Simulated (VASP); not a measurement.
# Sm3O (I4/mmm) in VASP: single point with PBE

Aim: the single point of Sm3O with PBE.

Everything below comes from runs of VASP 6.6.1. Logs are shortened: lines on timing, memory, paths and dates and some standing lists are left out, and cuts for length are marked.

### Step 1. The cell of the first run

It takes space group I4/mmm (No. 139, tetragonal). The conventional cell has a = 5.772 Å, b = 5.772 Å, c = 5.800 Å, α = 90.00°, β = 90.00°, γ = 90.00°. Sm (site symmetry mmm) has 4 Sm at 2.89 to 2.90 Å and 2 O at 2.89 Å within 3.8 Å. Sm (site symmetry 4/mmm) has 4 Sm at 2.89 Å and 2 O at 2.90 Å within 3.8 Å. O (site symmetry 4/mmm) has 6 Sm at 2.89 to 2.90 Å within 3.8 Å.

The cell was built from a structure type or drawn by symmetry, and may not be a known phase.

### Step 2. Single point, PBE

INCAR reads:

```
SYSTEM = Sm3O
  PREC = Accurate
  ENCUT = 600
  EDIFF = 1E-6
  ISMEAR = 0
  SIGMA = 0.1
  LREAL = .FALSE.
  LASPH = .TRUE.
  NELM = 200
  ALGO = Normal
  ISIF = 2
  LWAVE = .FALSE.
  LCHARG = .FALSE.
  GGA = PE
  NBANDS = 28
  GGA_COMPAT = .FALSE.
  LMAXMIX = 6
```

KPOINTS reads:

```
regular mesh
0
G
  12 12 12
  0 0 0
```

POSCAR reads:

```
Sm3O
1.0
   -2.8860683825      2.8860683825      2.8998361962
    2.8860683825     -2.8860683825      2.8998361962
    2.8860683825      2.8860683825     -2.8998361962
Sm O
3 1
Direct
    0.5000000000      0.0000000000      0.5000000000
    0.0000000000      0.5000000000      0.5000000000
    0.0000000000      0.0000000000      0.0000000000
    0.5000000000      0.5000000000      0.0000000000
```

Potentials or basis: VASP PAW PBE potentials, release 64 (Sm_3, O), 4f in core.

The run is started by

```console
$ cat potpaw_PBE.64/Sm_3/POTCAR potpaw_PBE.64/O/POTCAR > POTCAR
$ mpirun -np 1 vasp_std > vasp.out
```

OUTCAR:

```text
SYSTEM = Sm3O
   PREC = Accurate
   ENCUT = 600
   EDIFF = 1E-6
   ISMEAR = 0
   LREAL = .FALSE.
   LASPH = .TRUE.
   NELM = 200
   ISIF = 2
   GGA = PE

 ion  position               nearest neighbor table
   1  0.500  0.000  0.500-   3 2.89   4 2.89   4 2.89   3 2.89   2 2.90   2 2.90
   2  0.000  0.500  0.500-   3 2.89   4 2.89   3 2.89   4 2.89   1 2.90   1 2.90
   3  0.000  0.000  0.000-   1 2.89   2 2.89   2 2.89   1 2.89
   4  0.500  0.500  0.000-   1 2.89   2 2.89   1 2.89   2 2.89

  LATTYP: Found a body centered tetragonal cell.
 ALAT       =     5.7721367650
 C/A-ratio  =     1.0047704392

  Lattice vectors:

 A1 = (  -2.8860683825,   2.8860683825,   2.8998361962)
 A2 = (   2.8860683825,  -2.8860683825,   2.8998361962)
 A3 = (   2.8860683825,   2.8860683825,  -2.8998361962)

Analysis of symmetry for initial positions (statically):
=====================================================================
 Subroutine PRICEL returns:
 Original cell was already a primitive cell.

 Routine SETGRP: Setting up the symmetry group for a
 body centered tetragonal supercell.

 Subroutine GETGRP returns: Found 16 space group operations
 (whereof 16 operations were pure point group operations)
 out of a pool of 16 trial point group operations.

The static configuration has the point symmetry D_4h.

Analysis of symmetry for dynamics (positions and initial velocities):
=====================================================================
 Subroutine PRICEL returns:
 Original cell was already a primitive cell.

 Routine SETGRP: Setting up the symmetry group for a
 body centered tetragonal supercell.

 Subroutine GETGRP returns: Found 16 space group operations
 (whereof 16 operations were pure point group operations)
 out of a pool of 16 trial point group operations.

The dynamic configuration has the point symmetry D_4h.

 Subroutine INISYM returns: Found 16 space group operations
 (whereof 16 operations are pure point group operations),
 and found     1 'primitive' translations

----------------------------------------------------------------------------------------

                                     Primitive cell

  volume of cell :      96.6155

  direct lattice vectors                    reciprocal lattice vectors
    -2.886068382  2.886068382  2.899836196     0.000000000  0.173246068  0.172423532
     2.886068382 -2.886068382  2.899836196     0.173246068  0.000000000  0.172423532
     2.886068382  2.886068382 -2.899836196     0.173246068  0.173246068  0.000000000

  length of vectors
[... 82 lines left out ...]
   LSORBIT =      F    spin-orbit coupling
   LASPH  =      T    aspherical Exc in radial PAW
   ENCUT  =  600.0 eV  44.10 Ry    6.64 a.u.  10.00 10.00 10.00*2*pi/ulx,y,z
   NELM   =    200;   NELMIN=  2; NELMDL= -5     # of ELM steps
   EDIFF  = 0.1E-05   stopping-criterion for ELM
   LREAL  =      F    real-space projection
[... 7 lines left out ...]
   TEBEG  =    0.0;   TEEND  =   0.0 temperature during run
   PSTRESS=    0.0 pullay stress
   NELECT =      39.0000    total number of electrons
   NUPDOWN=      -1.0000    fix difference up-down
   EMIN   =  10.00;   EMAX   =-10.00  energy-range for DOS
   EFERMI =   0.00;   METHOD = LEGACY
   ISMEAR =     0;   SIGMA  =   0.10  broadening in eV -4-tet -1-fermi 0-gaus
   EFERMI_NEDOS =   21; number of points for ismear=-14 and -15
   IALGO  =     38    algorithm
   IMIX   =      4    mixing-type and parameters
     AMIX     =   0.40;   BMIX     =  1.00
     AMIX_MAG =   1.60;   BMIX_MAG =  1.00
  volume/ion in A,a.u.               =      24.15       163.00
  Fermi-wavevector in a.u.,A,eV,Ry     =   1.209894  2.286369 19.916813  1.463844
  Thomas-Fermi vector in A             =   2.345458
   LORBIT       =      0    0 simple, 1 ext, 2 COOP (PROOUT), +10 PAW based schemes
   GGA     = PE    functional components
   LHFCALC =     F    Hartree Fock is set to
   AEXX    =    0.0000 exact exchange contribution
   IVDW    =     0    specifies the selected vdW correction
   LEPSILON=     F    determine dielectric tensor
   LRPA    =     F    only Hartree local field effects (RPA)
 non-spin polarized calculation
 Gauss-broadening in eV      SIGMA  =   0.10
  energy-cutoff  :      600.00
  volume of cell :       96.62
 maximum number of plane-waves:      3300
   NGX = 19   NGY = 19   NGZ = 19

 number of electron      39.0000006 magnetization

 Free energy of the ion-electron system (eV)
  ---------------------------------------------------
  ext. energy  EPLUGINS =         0.00000000
  ---------------------------------------------------
  free energy    TOTEN  =       -18.81368823 eV

  energy without entropy =      -18.78717514  energy(sigma->0) =      -18.80043168

 E-fermi :   3.3086     XC(G=0): -10.2663

 val. band max:        3.3085814516   @ k =  -0.2500   0.4167   0.0833
 cond. band min:       3.3136459501   @ k =   0.1667   0.0833   0.0000
 fundamental gap:      0.0050644984
 Fermi energy:         3.3086281772

 k-point     1 :       0.0000    0.0000    0.0000
  band No.  band energies     occupation
      1     -37.8309      2.00000
      2     -37.2551      2.00000
      3     -37.2417      2.00000
      4     -18.4352      2.00000
      5     -18.4352      2.00000
      6     -18.3858      2.00000
[... 733 lines left out ...]
     27       7.3272      0.00000
     28       8.0846      0.00000

 [... further k-points ...]

------------------------ aborting loop because EDIFF is reached ----------------------------------------

  FORCE on cell =-STRESS in cart. coord.  units (eV):
  Direction    XX          YY          ZZ          XY          YZ          ZX
  --------------------------------------------------------------------------------------
  -------------------------------------------------------------------------------------
  Total        0.2589370      0.2589370      0.2432151      0.0000000      0.0000000     -0.0000000
  in kB        4.2939603      4.2939603      4.0332435      0.0000000      0.0000000     -0.0000000
  external PRESSURE =       4.2070547 kB  Pullay stress =       0.0000000 kB

 VOLUME and BASIS-vectors are now :
 -----------------------------------------------------------------------------
  energy-cutoff  :      600.00
  volume of cell :       96.62
      direct lattice vectors                 reciprocal lattice vectors
    -2.886068382  2.886068382  2.899836196     0.000000000  0.173246068  0.172423532
     2.886068382 -2.886068382  2.899836196     0.173246068  0.000000000  0.172423532
     2.886068382  2.886068382 -2.899836196     0.173246068  0.173246068  0.000000000

 POSITION                                       TOTAL-FORCE (eV/Angst)
 -----------------------------------------------------------------------------------
      0.00000      2.88607      0.00000         0.000000     -0.000000     -0.000000
      2.88607      0.00000      0.00000        -0.000000      0.000000     -0.000000
      0.00000      0.00000      0.00000         0.000000     -0.000000     -0.000000
      0.00000      0.00000      2.89984        -0.000000     -0.000000      0.000000
 -----------------------------------------------------------------------------------
    total drift:                               -0.000000     -0.000000      0.000000

  FREE ENERGIE OF THE ION-ELECTRON SYSTEM (eV)
  ---------------------------------------------------
  free  energy   TOTEN  =       -18.8136882264 eV

  energy  without entropy=      -18.7871751352  energy(sigma->0) =      -18.80043168
```

Wall time 4.5 min (1 thread of Intel Xeon Platinum 8488C (Sapphire Rapids), shared host); peak memory 0.57 GiB.

What came out:

```yaml
Free_energy: -18.8137 eV
Pressure: 0.4 GPa
Band_gap_on_the_k_mesh: zero (an odd number of electrons rules out a gap without spin polarisation)
```

Caveat: spin-orbit coupling is left out, which moves the levels of the heavy elements; the 4f electrons are frozen in the core, so they carry no moment and show no levels; an odd number of electrons without spin polarisation forces a metal; a magnetic or distorted state may lie lower; the run has no spin polarisation.
